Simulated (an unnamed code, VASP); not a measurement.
Two plane-wave programs on GaP

The input POSCAR:

```
GaP
1.0
    0.0000000000      2.7933812500      2.8615125000
    2.7933812500      0.0000000000      2.8615125000
    2.7933812500      2.7933812500      0.0000000000
Ga P
1 1
Direct
    0.0000000000      0.0000000000      0.0000000000
    0.7500000000      0.7500000000      0.7500000000
```

File INCAR.step1:

```
SYSTEM = GaP
PREC = Accurate
ENCUT = 520
ISMEAR = 0
SIGMA = 0.05
LREAL = .False.
LASPH = .True.
NELM = 60
NBANDS = 16
GGA = PE
ALGO = Normal
EDIFF = 1E-4
LWAVE = .True.
LCHARG = .False.
```

Contents of INCAR.step2:

```
SYSTEM = GaP
PREC = Accurate
ENCUT = 520
EDIFF = 1E-7
ISMEAR = 0
SIGMA = 0.05
LREAL = .False.
LASPH = .True.
NELM = 60
ALGO = Normal
ISIF = 2
LWAVE = .False.
LCHARG = .False.
METAGGA = R2SCAN
LMIXTAU = .True.
NBANDS = 16
ISTART = 1
```

The input KPOINTS:

```
regular mesh
0
Gamma
  8 8 8
  0 0 0
```

Input for the unnamed code:

```yaml
crystal:
  lattice:
    - [0.0, 2.79338125, 2.8615125]
    - [2.79338125, 0.0, 2.8615125]
    - [2.79338125, 2.79338125, 0.0]
  atoms:
    - { symbol: Ga, position: [0.0, 0.0, 0.0] }
    - { symbol: P, position: [0.75, 0.75, 0.75] }
basis:
  ecutwfc: 500
kpoints:
  mp_grid: { grid: [8, 8, 8] }
hamiltonian:
  xc: r2scan
scf:
  occupations: { method: gaussian, width: 0.05 }
output:
  forces: true
  stress: true
  eigenvalues: true
  write_density: true
  write_potential: true
  elf: true
  volumetric_format: npy
```

Change from the starting cell: strain +0.025 along x and y, +0.050 along z, atoms carried along.

Alike in both runs: task single point; functional r2SCAN; k mesh 8 × 8 × 8; occupations gaussian, width 0.05 eV; no spin polarisation.

|  | VASP | unnamed code |
| --- | --- | --- |
| version | VASP 6.6.1 | unnamed code |
| potentials or method | VASP PAW PBE potentials, release 64 (Ga_d, P) | scalar-relativistic, plane waves, PAW |
| plane-wave cutoff (eV) | 520 | 500 |
| valence electrons in the cell | 18 | 18 |

The unnamed code gave:

```
gap on the k mesh at the Fermi level (eV)                     : 1.47
least direct gap on the mesh (eV)                             : 1.47
pressure (GPa)                                                : -6.9
traceless stress, the component that is largest in VASP (GPa) : -1.31
```

**Question.** Which values does VASP return?

**Answer.** gap on the k mesh at the Fermi level (eV): 1.45; least direct gap on the mesh (eV): 1.45; pressure (GPa): -6.9; traceless stress, the component that is largest in VASP (GPa): -1.31.

VASP's potentials were made for PBE, not for r2SCAN.

Cost of the runs:

|  | unnamed code | VASP |
| --- | --- | --- |
| wall time | 5.9 s | not given |
| run on | 2 threads | 1 core |
| processor | Arm Neoverse V1 | Intel Xeon Platinum 8488C (Sapphire Rapids) |
| launch command | `dft run input.yaml --threads 2 --pin off --max-ram 5120MiB --backend cpu --events-out ev --progress --plain --runs-dir out` | `mpirun -np 1 vasp_std > vasp.out` |

Each run was timed once on a host shared with other jobs, which can slow it. A run may also have computed things that aren't shown. The unnamed code was a development build.
